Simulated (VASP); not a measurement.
# ZnSe (F-43m) in VASP: settings compared

ZnSe is run at these levels: r2SCAN, PBE, LDA, HSE06; tasks: single point.

Everything below comes from runs of VASP 6.6.1. Logs are shortened: lines on timing, memory, paths and dates and some standing lists are left out, and cuts for length are marked.

## Step 1: The cell of the first run

Symmetry: F-43m, No. 216, cubic system. Conventional cell: a = 5.665 Å, b = 5.665 Å, c = 5.665 Å, α = 90.00°, β = 90.00°, γ = 90.00°. Zn (site symmetry -43m) has 4 Se at 2.45 Å within 3.2 Å. Within 3.2 Å of Se (site symmetry -43m) lie 4 Zn at 2.45 Å.

## Step 2: Single point, r2SCAN

Contents of POSCAR:

```
ZnSe
1.0
    0.0000000000      2.8324206817      2.8324206817
    2.8324206817      0.0000000000      2.8324206817
    2.8324206817      2.8324206817      0.0000000000
Zn Se
1 1
Direct
    0.0000000000      0.0000000000      0.0000000000
    0.2500000000      0.2500000000      0.2500000000
```

Contents of INCAR.step1:

```
SYSTEM = ZnSe
PREC = Accurate
ENCUT = 550
ISMEAR = 0
SIGMA = 0.01
LREAL = .FALSE.
LASPH = .TRUE.
NELM = 120
NBANDS = 16
GGA = PE
ALGO = Normal
EDIFF = 1E-5
LWAVE = .TRUE.
LCHARG = .FALSE.
GGA_COMPAT = .FALSE.
```

Contents of INCAR.step2:

```
SYSTEM = ZnSe
PREC = Accurate
ENCUT = 550
EDIFF = 1E-6
ISMEAR = 0
SIGMA = 0.01
LREAL = .FALSE.
LASPH = .TRUE.
NELM = 120
ALGO = Normal
ISIF = 2
LWAVE = .FALSE.
LCHARG = .TRUE.
METAGGA = R2SCAN
LMIXTAU = .TRUE.
LELF = .TRUE.
LVHAR = .TRUE.
NBANDS = 16
ISTART = 1
GGA_COMPAT = .FALSE.
```

Contents of KPOINTS:

```
Automatic mesh
0
G
  4 4 4
  0 0 0
```

Potentials or basis: VASP PAW PBE potentials, release 64 (Zn, Se).

On the command line:

```bash
$ cat potpaw_PBE.64/Zn/POTCAR potpaw_PBE.64/Se/POTCAR > POTCAR
$ cp INCAR.step1 INCAR
$ mpirun -np 1 vasp_std > vasp.out
$ cp INCAR.step2 INCAR
$ mpirun -np 1 vasp_std > vasp.out
```

OUTCAR:

```text
SYSTEM = ZnSe
   PREC = Accurate
   ENCUT = 550
   EDIFF = 1E-6
   ISMEAR = 0
   LREAL = .FALSE.
   LASPH = .TRUE.
   NELM = 120
   ISIF = 2
   METAGGA = R2SCAN
   ISTART = 1

 ion  position               nearest neighbor table
   1  0.000  0.000  0.000-   2 2.45   2 2.45   2 2.45   2 2.45
   2  0.250  0.250  0.250-   1 2.45   1 2.45   1 2.45   1 2.45

  LATTYP: Found a face centered cubic cell.
 ALAT       =     5.6648413634

  Lattice vectors:

 A1 = (   0.0000000000,   2.8324206817,   2.8324206817)
 A2 = (   2.8324206817,   0.0000000000,   2.8324206817)
 A3 = (   2.8324206817,   2.8324206817,   0.0000000000)

Analysis of symmetry for initial positions (statically):
=====================================================================
 Subroutine PRICEL returns:
 Original cell was already a primitive cell.

 Routine SETGRP: Setting up the symmetry group for a
 face centered cubic supercell.

 Subroutine GETGRP returns: Found 24 space group operations
 (whereof 24 operations were pure point group operations)
 out of a pool of 48 trial point group operations.

The static configuration has the point symmetry T_d .

Analysis of symmetry for dynamics (positions and initial velocities):
=====================================================================
 Subroutine PRICEL returns:
 Original cell was already a primitive cell.

 Routine SETGRP: Setting up the symmetry group for a
 face centered cubic supercell.

 Subroutine GETGRP returns: Found 24 space group operations
 (whereof 24 operations were pure point group operations)
 out of a pool of 48 trial point group operations.

The dynamic configuration has the point symmetry T_d .

 Subroutine INISYM returns: Found 24 space group operations
 (whereof 24 operations are pure point group operations),
 and found     1 'primitive' translations

----------------------------------------------------------------------------------------

                                     Primitive cell

  volume of cell :      45.4468

  direct lattice vectors                    reciprocal lattice vectors
     0.000000000  2.832420682  2.832420682    -0.176527450  0.176527450  0.176527450
     2.832420682  0.000000000  2.832420682     0.176527450 -0.176527450  0.176527450
     2.832420682  2.832420682  0.000000000     0.176527450  0.176527450 -0.176527450

  length of vectors
     4.005647742  4.005647742  4.005647742     0.305754512  0.305754512  0.305754512

  position of ions in fractional coordinates (direct lattice)
     0.000000000  0.000000000  0.000000000
     0.250000000  0.250000000  0.250000000

  ion indices of the primitive-cell ions
   primitive index   ion index
                 1           1
                 2           2

----------------------------------------------------------------------------------------

 KPOINTS: Automatic mesh

Automatic generation of k-mesh.
 Grid dimensions read from file:
 generate k-points for:    4    4    4

 Generating k-lattice:

  Cartesian coordinates                     Fractional coordinates (reciprocal lattice)
    -0.044131862  0.044131862  0.044131862     0.250000000  0.000000000  0.000000000
     0.044131862 -0.044131862  0.044131862     0.000000000  0.250000000  0.000000000
     0.044131862  0.044131862 -0.044131862     0.000000000  0.000000000  0.250000000

  Length of vectors
     0.076438628  0.076438628  0.076438628

  Shift w.r.t. Gamma in fractional coordinates (k-lattice)
     0.000000000  0.000000000  0.000000000

 Subroutine IBZKPT returns following result:
 ===========================================

 Found      8 irreducible k-points:

 Following reciprocal coordinates:
            Coordinates               Weight
  0.000000  0.000000  0.000000      1.000000
  0.250000  0.000000  0.000000      8.000000
  0.500000  0.000000  0.000000      4.000000
  0.250000  0.250000  0.000000      6.000000
  0.500000  0.250000  0.000000     24.000000
 -0.250000  0.250000  0.000000     12.000000
  0.500000  0.500000  0.000000      3.000000
 -0.250000  0.500000  0.250000      6.000000
   k-points           NKPTS =      8   k-points in BZ     NKDIM =      8   number of bands    NBANDS=     16
   number of dos      NEDOS =    301   number of ions     NIONS =      2
   total plane-waves  NPLWV =  32768
   dimension x,y,z NGX =    32 NGY =   32 NGZ =   32
   dimension x,y,z NGXF=    64 NGYF=   64 NGZF=   64
   ions per type =               1   1
   NGX,Y,Z   is equivalent  to a cutoff of  13.28, 13.28, 13.28 a.u.
   NGXF,Y,Z  is equivalent  to a cutoff of  26.56, 26.56, 26.56 a.u.
 SYSTEM =  ZnSe
   PREC   = accura    normal or accurate (medium, high low for compatibility)
   ISTART =      1    job   : 0-new  1-cont  2-samecut
   ICHARG =      0    charge: 1-file 2-atom 10-const
   ISPIN  =      1    spin polarized calculation?
   LNONCOLLINEAR =      F non collinear calculations
   LSORBIT =      F    spin-orbit coupling
   LASPH  =      T    aspherical Exc in radial PAW
   ENCUT  =  550.0 eV  40.42 Ry    6.36 a.u.   7.66  7.66  7.66*2*pi/ulx,y,z
   NELM   =    120;   NELMIN=  2; NELMDL=  0     # of ELM steps
   EDIFF  = 0.1E-05   stopping-criterion for ELM
   LREAL  =      F    real-space projection
   EDIFFG = 0.1E-04   stopping-criterion for IOM
   NSW    =      0    number of steps for IOM
   IBRION =     -1    ionic relax: 0-MD 1-quasi-New 2-CG
   NFREE  =      0    steps in history (QN), initial steepest desc. (CG)
   ISIF   =      2    stress and relaxation
   ISYM   =      2    0-nonsym 1-usesym 2-fastsym
   POTIM  = 0.5000    time-step for ionic-motion
   TEBEG  =    0.0;   TEEND  =   0.0 temperature during run
   PSTRESS=    0.0 pullay stress
   NELECT =      18.0000    total number of electrons
   NUPDOWN=      -1.0000    fix difference up-down
   EMIN   =  10.00;   EMAX   =-10.00  energy-range for DOS
   EFERMI =   0.00;   METHOD = LEGACY
   ISMEAR =     0;   SIGMA  =   0.01  broadening in eV -4-tet -1-fermi 0-gaus
   EFERMI_NEDOS =   21; number of points for ismear=-14 and -15
   IALGO  =     38    algorithm
   IMIX   =      4    mixing-type and parameters
     AMIX     =   0.40;   BMIX     =  1.00
     AMIX_MAG =   1.60;   BMIX_MAG =  1.00
  volume/ion in A,a.u.               =      22.72       153.35
  Fermi-wavevector in a.u.,A,eV,Ry     =   1.202259  2.271939 19.666213  1.445426
  Thomas-Fermi vector in A             =   2.338045
   LORBIT       =      0    0 simple, 1 ext, 2 COOP (PROOUT), +10 PAW based schemes
   METAGGA = R2SCAN    functional components
   LHFCALC =     F    Hartree Fock is set to
   AEXX    =    0.0000 exact exchange contribution
   IVDW    =     0    specifies the selected vdW correction
   LEPSILON=     F    determine dielectric tensor
   LRPA    =     F    only Hartree local field effects (RPA)
 non-spin polarized calculation
 Gauss-broadening in eV      SIGMA  =   0.01
  energy-cutoff  :      550.00
  volume of cell :       45.45
 maximum number of plane-waves:      1363
 NGX is ok and might be reduce to    32
   NGX = 15   NGY = 15   NGZ = 15

 number of electron      17.9999990 magnetization

 Free energy of the ion-electron system (eV)
  ---------------------------------------------------
  ext. energy  EPLUGINS =         0.00000000
  ---------------------------------------------------
  free energy    TOTEN  =       -24.85150430 eV

  energy without entropy =      -24.85150430  energy(sigma->0) =      -24.85150430

 E-fermi :   1.4241     XC(G=0):  -9.9170

 val. band max:        1.3361813572   @ k =   0.0000   0.0000   0.0000
 cond. band min:       3.1995660188   @ k =   0.0000   0.0000   0.0000
 fundamental gap:      1.8633846617
 Fermi energy:         1.4240956182

 k-point     1 :       0.0000    0.0000    0.0000
  band No.  band energies     occupation
      1     -12.3815      2.00000
      2      -5.3881      2.00000
      3      -5.3881      2.00000
      4      -5.3881      2.00000
      5      -4.9809      2.00000
      6      -4.9809      2.00000
[... 8 lines left out ...]
     15      13.3526      0.00000
     16      13.3526      0.00000

 k-point     2 :       0.2500    0.0000    0.0000
  band No.  band energies     occupation
      1     -12.0050      2.00000
      2      -5.3340      2.00000
      3      -5.3340      2.00000
      4      -5.3160      2.00000
      5      -4.9808      2.00000
      6      -4.9808      2.00000
[... 8 lines left out ...]
     15      12.3263      0.00000
     16      12.6387      0.00000

 k-point     3 :       0.5000    0.0000    0.0000
  band No.  band energies     occupation
      1     -11.5613      2.00000
      2      -5.2926      2.00000
      3      -5.2926      2.00000
      4      -4.9635      2.00000
      5      -4.9635      2.00000
      6      -4.8250      2.00000
[... 8 lines left out ...]
     15      15.1429      0.00000
     16      15.1429      0.00000

 k-point     4 :       0.2500    0.2500    0.0000
  band No.  band energies     occupation
      1     -11.8784      2.00000
      2      -5.3882      2.00000
      3      -5.2713      2.00000
      4      -5.2713      2.00000
      5      -5.0069      2.00000
      6      -4.9558      2.00000
[... 8 lines left out ...]
     15      14.2579      0.00000
     16      15.8704      0.00000

 k-point     5 :       0.5000    0.2500    0.0000
  band No.  band energies     occupation
      1     -11.4307      2.00000
      2      -5.2896      2.00000
      3      -5.2078      2.00000
      4      -5.0915      2.00000
      5      -4.9536      2.00000
      6      -4.8421      2.00000
[... 8 lines left out ...]
     15      15.2997      0.00000
     16      16.2159      0.00000

 k-point     6 :      -0.2500    0.2500    0.0000
  band No.  band energies     occupation
      1     -11.5811      2.00000
      2      -5.2782      2.00000
      3      -5.2639      2.00000
      4      -5.1066      2.00000
      5      -4.9930      2.00000
      6      -4.9349      2.00000
[... 8 lines left out ...]
     15      14.0913      0.00000
     16      16.1894      0.00000

 k-point     7 :       0.5000    0.5000    0.0000
  band No.  band energies     occupation
      1     -11.2819      2.00000
      2      -5.3281      2.00000
      3      -5.1211      2.00000
      4      -5.1211      2.00000
      5      -4.9307      2.00000
      6      -4.8007      2.00000
[... 8 lines left out ...]
     15      15.9206      0.00000
     16      16.4452      0.00000

 k-point     8 :      -0.2500    0.5000    0.2500
  band No.  band energies     occupation
      1     -11.2767      2.00000
      2      -5.2548      2.00000
      3      -5.1657      2.00000
      4      -5.0180      2.00000
      5      -5.0141      2.00000
      6      -4.6795      2.00000
[... 8 lines left out ...]
     15      15.7949      0.00000
     16      16.2535      0.00000

------------------------ aborting loop because EDIFF is reached ----------------------------------------

  FORCE on cell =-STRESS in cart. coord.  units (eV):
  Direction    XX          YY          ZZ          XY          YZ          ZX
  --------------------------------------------------------------------------------------
  -------------------------------------------------------------------------------------
  Total        0.1221150      0.1221150      0.1221150     -0.0000000      0.0000000     -0.0000000
  in kB        4.3050326      4.3050326      4.3050326     -0.0000000      0.0000000     -0.0000000
  external PRESSURE =       4.3050326 kB  Pullay stress =       0.0000000 kB

 VOLUME and BASIS-vectors are now :
 -----------------------------------------------------------------------------
  energy-cutoff  :      550.00
  volume of cell :       45.45
      direct lattice vectors                 reciprocal lattice vectors
     0.000000000  2.832420682  2.832420682    -0.176527450  0.176527450  0.176527450
     2.832420682  0.000000000  2.832420682     0.176527450 -0.176527450  0.176527450
     2.832420682  2.832420682  0.000000000     0.176527450  0.176527450 -0.176527450

 POSITION                                       TOTAL-FORCE (eV/Angst)
 -----------------------------------------------------------------------------------
      0.00000      0.00000      0.00000        -0.000000     -0.000000      0.000000
      1.41621      1.41621      1.41621         0.000000      0.000000     -0.000000
 -----------------------------------------------------------------------------------
    total drift:                                0.000000      0.000000     -0.000000

  FREE ENERGIE OF THE ION-ELECTRON SYSTEM (eV)
  ---------------------------------------------------
  free  energy   TOTEN  =       -24.8515043014 eV

  energy  without entropy=      -24.8515043014  energy(sigma->0) =      -24.85150430
```

It took 44 s on 1 thread of Intel Xeon (Emerald Rapids), shared host; peak memory 0.19 GiB.

Results:

```yaml
Free_energy: -24.8515 eV
Pressure: 0.4 GPa
Band_gap_on_the_k_mesh: 1.86 eV
```

Levels at points of the mesh, in eV from the valence-band top:
```tsv
k point	band 5	band 6	band 7	band 8	band 9	band 10	band 11	band 12	band 13	band 14
(0.00, 0.00, 0.00)	-6.32	-6.32	0.00	0.00	0.00	1.86	6.30	6.30	6.30	10.57
(0.50, 0.00, 0.00)	-6.30	-6.16	-5.32	-0.89	-0.89	3.04	6.85	6.85	9.06	11.70
(0.50, 0.50, 0.00)	-6.27	-6.14	-4.81	-2.24	-2.24	3.31	3.86	11.52	12.07	12.07
```

Caveat: the k points lie up to 0.48 Å⁻¹ apart; the PAW data sets were made with another functional, which shifts forces and pressure a little.

## Step 3: Single point, PBE

Contents of INCAR:

```
PREC     = Accurate       # precision mode
ENCUT    = 500            # plane-wave cutoff, eV
EDIFF    = 1E-6           # SCF threshold, eV
ISMEAR   = 0              # smearing method
SIGMA    = 0.01           # smearing width, eV
LREAL    = F              # projectors in reciprocal space
LASPH    = T              # aspherical terms in the spheres
NELM     = 120            # most SCF steps
ALGO     = Normal         # electronic algorithm
ISIF     = 2              # what is computed and relaxed
LWAVE    = F              # write WAVECAR
LCHARG   = F              # write CHGCAR
GGA      = PE             # functional
NBANDS   = 16             # bands
GGA_COMPAT= F
```

Contents of KPOINTS:

```
regular mesh
0
Gamma
  6 6 6
```

POSCAR is that of step 2.

Potentials or basis: VASP PAW PBE potentials, release 64 (Zn, Se).

On the command line:

```bash
$ cat potpaw_PBE.64/Zn/POTCAR potpaw_PBE.64/Se/POTCAR > POTCAR
$ mpirun -np 1 vasp_std > vasp.out
```

Run time: 24 s. Hardware: 1 thread of Intel Xeon 8481C, shared host; peak memory 0.17 GiB.

Results (log left out):

```yaml
Free_energy: -6.0138 eV
Pressure: 2.5 GPa
Band_gap_on_the_k_mesh: 1.29 eV
```

Levels at points of the mesh, in eV from the valence-band top:
| k point | band 6 | band 7 | band 8 | band 9 | band 10 | band 11 | band 12 | band 13 |
| --- | --- | --- | --- | --- | --- | --- | --- | --- |
| (0.00, 0.00, 0.00) | -6.18 | 0.00 | 0.00 | 0.00 | 1.29 | 5.80 | 5.80 | 5.80 |
| (0.50, 0.00, 0.00) | -6.02 | -5.24 | -0.87 | -0.87 | 2.54 | 6.38 | 6.38 | 8.58 |
| (0.50, 0.50, 0.00) | -6.00 | -4.76 | -2.19 | -2.19 | 2.98 | 3.46 | 10.75 | 11.26 |

## Step 4: Single point, PBE

Contents of INCAR:

```
SYSTEM = ZnSe
ALGO = Normal
EDIFF = 1E-6
ENCUT = 500
GGA = PE
GGA_COMPAT = .FALSE.
ISIF = 2
ISMEAR = 0
LASPH = .TRUE.
LCHARG = .FALSE.
LREAL = .FALSE.
LWAVE = .FALSE.
NBANDS = 16
NELM = 120
PREC = Accurate
SIGMA = 0.01
```

Contents of KPOINTS:

```
k-points
0
G
  8 8 8
  0 0 0
```

POSCAR is that of step 3.

Potentials or basis: VASP PAW PBE potentials, release 64 (Zn, Se).

On the command line:

```bash
$ cat potpaw_PBE.64/Zn/POTCAR potpaw_PBE.64/Se/POTCAR > POTCAR
$ mpirun -np 1 vasp_std > vasp.out
```

OUTCAR:

```text
SYSTEM = ZnSe
   EDIFF = 1E-6
   ENCUT = 500
   GGA = PE
   ISIF = 2
   ISMEAR = 0
   LASPH = .TRUE.
   LREAL = .FALSE.
   NELM = 120
   PREC = Accurate

 ion  position               nearest neighbor table
   1  0.000  0.000  0.000-   2 2.45   2 2.45   2 2.45   2 2.45
   2  0.250  0.250  0.250-   1 2.45   1 2.45   1 2.45   1 2.45

  LATTYP: Found a face centered cubic cell.
 ALAT       =     5.6648413634

  Lattice vectors:

 A1 = (   0.0000000000,   2.8324206817,   2.8324206817)
[... 642 lines left out ...]

------------------------ aborting loop because EDIFF is reached ----------------------------------------

  FORCE on cell =-STRESS in cart. coord.  units (eV):
  Direction    XX          YY          ZZ          XY          YZ          ZX
  --------------------------------------------------------------------------------------
  -------------------------------------------------------------------------------------
  Total        0.6918595      0.6918595      0.6918595     -0.0000000      0.0000000     -0.0000000
  in kB       24.3907549     24.3907549     24.3907549     -0.0000000      0.0000000     -0.0000000
  external PRESSURE =      24.3907549 kB  Pullay stress =       0.0000000 kB

 VOLUME and BASIS-vectors are now :
 -----------------------------------------------------------------------------
  energy-cutoff  :      500.00
  volume of cell :       45.45
      direct lattice vectors                 reciprocal lattice vectors
     0.000000000  2.832420682  2.832420682    -0.176527450  0.176527450  0.176527450
     2.832420682  0.000000000  2.832420682     0.176527450 -0.176527450  0.176527450
     2.832420682  2.832420682  0.000000000     0.176527450  0.176527450 -0.176527450

 POSITION                                       TOTAL-FORCE (eV/Angst)
 -----------------------------------------------------------------------------------
      0.00000      0.00000      0.00000         0.000000      0.000000     -0.000000
      1.41621      1.41621      1.41621        -0.000000     -0.000000      0.000000
 -----------------------------------------------------------------------------------
    total drift:                               -0.000000     -0.000000     -0.000000

  FREE ENERGIE OF THE ION-ELECTRON SYSTEM (eV)
  ---------------------------------------------------
  free  energy   TOTEN  =        -6.0190129985 eV

  energy  without entropy=       -6.0190129985  energy(sigma->0) =       -6.01901300
```

OSZICAR:

```text
N       E                     dE             d eps       ncg     rms          rms(c)
DAV:   1     0.873508506500E+02    0.87351E+02   -0.86019E+03   928   0.126E+03
DAV:   2    -0.100915672542E+01   -0.88360E+02   -0.82836E+02  1072   0.249E+02
DAV:   3    -0.626721064885E+01   -0.52581E+01   -0.52415E+01  1112   0.599E+01
DAV:   4    -0.630702423295E+01   -0.39814E-01   -0.39809E-01  1168   0.569E+00
DAV:   5    -0.630721236200E+01   -0.18813E-03   -0.18813E-03  1120   0.344E-01    0.476E+00
DAV:   6    -0.603802348829E+01    0.26919E+00   -0.53391E-01  1376   0.238E+01    0.363E+00
DAV:   7    -0.601889742640E+01    0.19126E-01   -0.15286E-01  1056   0.350E+00    0.155E+00
DAV:   8    -0.601868019367E+01    0.21723E-03   -0.44122E-03  1240   0.680E-01    0.450E-01
DAV:   9    -0.601891094273E+01   -0.23075E-03   -0.11044E-03  1104   0.251E-01    0.662E-02
DAV:  10    -0.601901855459E+01   -0.10761E-03   -0.19242E-04  1176   0.101E-01    0.221E-02
DAV:  11    -0.601901170898E+01    0.68456E-05   -0.36117E-05  1024   0.481E-02    0.475E-03
DAV:  12    -0.601901280976E+01   -0.11008E-05   -0.47110E-06  1216   0.127E-02    0.267E-03
DAV:  13    -0.601901299848E+01   -0.18872E-06   -0.48258E-07   832   0.521E-03
   1 F= -.60190130E+01 E0= -.60190130E+01  d E =-.860352E-64
```

stdout:

```text
POSCAR found type information on POSCAR ZnSe
 POSCAR found :  2 types and       2 ions
 scaLAPACK will be used
 LDA part: xc-table for (Slater+PW92), standard interpolation
 POSCAR, INCAR and KPOINTS ok, starting setup
 FFT: planning ... GRIDC
 FFT: planning ... GRID_SOFT
 FFT: planning ... GRID
 WAVECAR not read
 entering main loop
```

Wall time 22 s (1 thread of Intel Xeon (Emerald Rapids), shared host); peak memory 0.17 GiB.

What came out:

```yaml
Free_energy: -6.0190 eV
Pressure: 2.4 GPa
Band_gap_on_the_k_mesh: 1.30 eV
```

Levels at points of the mesh, in eV from the valence-band top:
```csv
k point,band 6,band 7,band 8,band 9,band 10,band 11,band 12,band 13
"(0.00, 0.00, 0.00)",-6.18,0.00,0.00,0.00,1.30,5.80,5.80,5.80
"(0.50, 0.00, 0.00)",-6.02,-5.24,-0.87,-0.87,2.55,6.38,6.38,8.58
"(0.50, 0.50, 0.00)",-6.00,-4.76,-2.19,-2.19,2.98,3.46,10.75,11.26
```

(Continued in part 2 of 2.)
